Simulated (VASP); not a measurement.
TaSi2: single point with PBE

Crystal: TaSi2.

```
Ta Si
1.0
    -2.39284    4.14452    0.00000
     0.00000    0.00000    7.66918
     7.17852    4.14452    0.00000
Ta Si
4 8
Direct
  0.00000 0.82624 0.00000
  0.50000 0.82624 0.50000
  0.50000 0.17376 0.50000
  0.00000 0.17376 0.00000
  0.75000 0.00000 0.25000
  0.25000 0.00000 0.75000
  0.50000 0.00000 0.00000
  0.00000 0.00000 0.50000
  0.25000 0.00000 0.25000
  0.75000 0.00000 0.75000
  0.00000 0.50000 0.00000
  0.50000 0.50000 0.50000
```

| Property | Result |
| --- | --- |
| Program | VASP 6.6.1 |
| Task | single point |
| Functional | PBE |
| Potentials or basis | VASP PAW PBE potentials, release 64 (Ta_pv, Si) |
| Cutoff | 500 eV |
| k mesh | 4 × 4 × 4 |
| Occupations | gaussian, width 0.2 eV |
| Spin | no spin polarisation |

* Pressure: -0.1 GPa
* Largest force: 0.091 eV/Å
* Band gap on the k mesh: zero (bands 38 and 39 overlap by 0.50 eV)

Forces in eV/Å, atoms in the order of the input:
```
Ta   0.000  0.000 -0.091
Ta   0.000  0.000 -0.091
Ta   0.000  0.000  0.091
Ta   0.000  0.000  0.091
Si   0.000  0.000  0.000
Si   0.000  0.000  0.000
Si   0.000  0.000  0.000
Si   0.000  0.000  0.000
Si   0.000  0.000  0.000
Si   0.000  0.000  0.000
Si   0.000  0.000  0.000
Si   0.000  0.000  0.000
```

Stress tensor (GPa, compression positive):
```
 0.44  0.33  0.00
 0.33  0.05  0.00
 0.00  0.00 -0.77
```

Levels at points of the mesh, in eV from the Fermi level:
```tsv
k point	band 34	band 35	band 36	band 37	band 38	band 39	band 40	band 41	band 42	band 43
(0.00, 0.00, 0.00)	-1.05	-0.78	-0.68	0.00	0.34	0.35	0.37	0.57	0.64	0.78
(0.50, 0.00, 0.00)	-0.73	-0.62	-0.62	-0.57	-0.57	0.03	0.03	0.55	0.55	0.98
(0.00, 0.50, 0.00)	-0.90	-0.39	-0.14	-0.11	-0.06	0.15	0.17	0.34	0.63	1.13
(0.50, 0.50, 0.00)	-0.77	-0.54	-0.54	-0.32	-0.32	0.03	0.03	0.53	0.53	0.76
(0.00, 0.00, 0.50)	-1.46	-0.55	-0.55	-0.31	-0.31	0.04	0.04	1.06	1.06	1.26
(0.50, 0.00, 0.50)	-0.78	-0.68	-0.68	0.02	0.02	0.34	0.34	0.56	0.56	0.64
(0.00, 0.50, 0.50)	-0.59	-0.45	-0.45	-0.37	-0.37	0.06	0.06	0.32	0.32	1.25
(0.50, 0.50, 0.50)	-0.89	-0.14	-0.14	-0.11	-0.11	-0.03	-0.03	0.32	0.32	0.63
```

Wall time 11 min on 1 thread of Oxide Virtual Turin-like Processor, with other jobs on the host, peak memory 0.47 GiB.

Caveat: spin-orbit coupling is left out, which moves the levels of the heavy elements.
